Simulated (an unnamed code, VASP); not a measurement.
# One calculation of ZrH, two programs

Contents of INCAR:

```
SYSTEM = ZrH
PREC = Accurate
ENCUT = 600
EDIFF = 1E-6
ISMEAR = 0
SIGMA = 0.1
LREAL = .FALSE.
LASPH = .TRUE.
NELM = 80
ALGO = Normal
ISIF = 3
LWAVE = .FALSE.
LCHARG = .FALSE.
GGA = PS
IBRION = 2
NSW = 100
EDIFFG = -0.005
```

KPOINTS

```
Automatic mesh
0
G
  14 14 8
  0 0 0
```

The input POSCAR:

```
ZrH
1.0
    3.2427916985      0.0000000000      0.0000000000
    0.0000000000      3.2427916985      0.0000000000
    0.0000000000      0.0000000000      4.9480000000
Zr H
2 2
Direct
    0.0000000000      0.5000000000      0.0000000000
    0.5000000000      0.0000000000      0.5000000000
    0.0000000000      0.0000000000      0.7500000000
    0.0000000000      0.0000000000      0.2500000000
```

Input for the unnamed code:

```yaml
crystal:
  lattice:
    - [3.2427916985, 0.0, 0.0]
    - [0.0, 3.2427916985, 0.0]
    - [0.0, 0.0, 4.948]
  atoms:
    - { symbol: Zr, position: [0.0, 0.5, 0.0] }
    - { symbol: Zr, position: [0.5, 0.0, 0.5] }
    - { symbol: H, position: [0.0, 0.0, 0.75] }
    - { symbol: H, position: [0.0, 0.0, 0.25] }
basis:
  ecutwfc: 420
kpoints:
  mp_grid: { grid: [14, 14, 8] }
hamiltonian:
  xc: pbesol
scf:
  occupations: { method: gaussian, width: 0.1 }
output:
  forces: true
  stress: true
  eigenvalues: true
  write_density: true
  write_potential: true
  elf: true
  volumetric_format: npy
relax:
  adjacent_minimum: "off"
  f_tol: 0.005
  max_steps: 80
  cell: { stress_tol: 0.05 }
```

Alike in both runs: task relaxation of cell and atoms; functional PBEsol; k mesh 14 × 14 × 8; occupations gaussian, width 0.1 eV; no spin polarisation.

|  | VASP | unnamed code |
| --- | --- | --- |
| version | VASP 6.6.1 | unnamed code |
| potentials or method | VASP PAW PBE potentials, release 64 (Zr_sv, H), cutoff 600 eV | scalar-relativistic, plane waves, PAW |
| valence electrons in the cell | 26 | 26 |

VASP gave:

```
gap on the k mesh at the Fermi level, each at its own relaxed structure (eV) : none
relaxed volume (Å³/atom)                                                     : 12.71
relaxed cell length with the largest relative difference (Å)                 : 4.992
```

What did the unnamed code give for the same quantities?

gap on the k mesh at the Fermi level, each at its own relaxed structure (eV): none; relaxed volume (Å³/atom): 12.70; relaxed cell length with the largest relative difference (Å): 4.991.

VASP's potentials were made for PBE, not for PBEsol. A gap of «none» marks a metal or a gap that the smearing closes.

How long it took:

- unnamed code: 46 s of wall time on 1 thread of an Arm Neoverse V1, started by `dft run input.yaml --threads 1 --pin off --max-ram 3072MiB --backend cpu --events-out ev --progress --plain --runs-dir out`.

Each time is that of a single run on a shared host, so it is rough. The unnamed code's time covers its whole relaxation, of 5 steps. The unnamed code was a development build. These times show the scale of the cost.
